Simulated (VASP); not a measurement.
Runs of VASP 6.6.1 on LaScN2. The structure is trigonal, space group P3m1 (No. 156). Conventional cell: a = 3.820 Å, b = 3.820 Å, c = 5.720 Å, α = 90.00°, β = 90.00°, γ = 120.00°. Within 2.7 Å of Sc (site symmetry 3m) lie 4 N at 2.04 to 2.24 Å. Within 3.2 Å of La (site symmetry 3m) lie 5 N at 2.32 to 3.15 Å. N (site symmetry 3m) has 1 Sc at 2.04 Å and 3 La at 2.32 Å within 2.7 Å. Within 3.0 Å of N (site symmetry 3m) lie 3 Sc at 2.24 Å and 1 La at 2.57 Å. 

```csv
level,potentials or basis,k mesh,cutoff (eV),gap on the mesh (eV),pressure (GPa),largest force (eV/Å)
PBE,"VASP PAW PBE potentials, release 64 (Sc_sv, La, N)",6 × 6 × 2,600,(c),1.1,0.15
r2SCAN,"VASP PAW PBE potentials, release 64 (Sc_sv, La, N)",6 × 6 × 2,660,2.36,(a),0.12
PBEsol,"VASP PAW PBE potentials, release 64 (Sc_sv, La, N)",6 × 6 × 2,600,1.90,(b),0.06
LDA,"VASP PAW LDA potentials, release 64 (Sc_sv, La, N)",6 × 6 × 2,600,1.88,-5.0,0.04
LDA,"VASP PAW LDA potentials, release 64 (Sc_sv, La, N)",3 × 3 × 2,600,1.94,-4.7,0.23
```

Alike in all rows: task single point; no spin polarisation; cell as given; smearing gaussian 0.01 eV.

Q: Fill in the values left out.

A: (a) 0.5; (b) -2.4; (c) 1.99.

Caveats: all runs use coarse meshes; spin-orbit coupling is left out, which moves the levels of the heavy elements; the PAW data sets were made with another functional, which shifts forces and pressure a little (at least some runs).

A k mesh can miss the band edges, and the runs leave out spin-orbit coupling on La.

Wall time of the runs with 4 atoms in the input: PBE single point, 28 s; LDA single point (2 runs), 26 to 36 s each; PBEsol single point, 47 s; r2SCAN single point, 3.7 min. They ran on one MPI rank of AMD EPYC (Zen 3) or Intel Xeon 8481C. Launch command: `mpirun -np 1 vasp_std > vasp.out`. Each time covers all that its run computed. The hosts were shared with other jobs, which can slow a run.
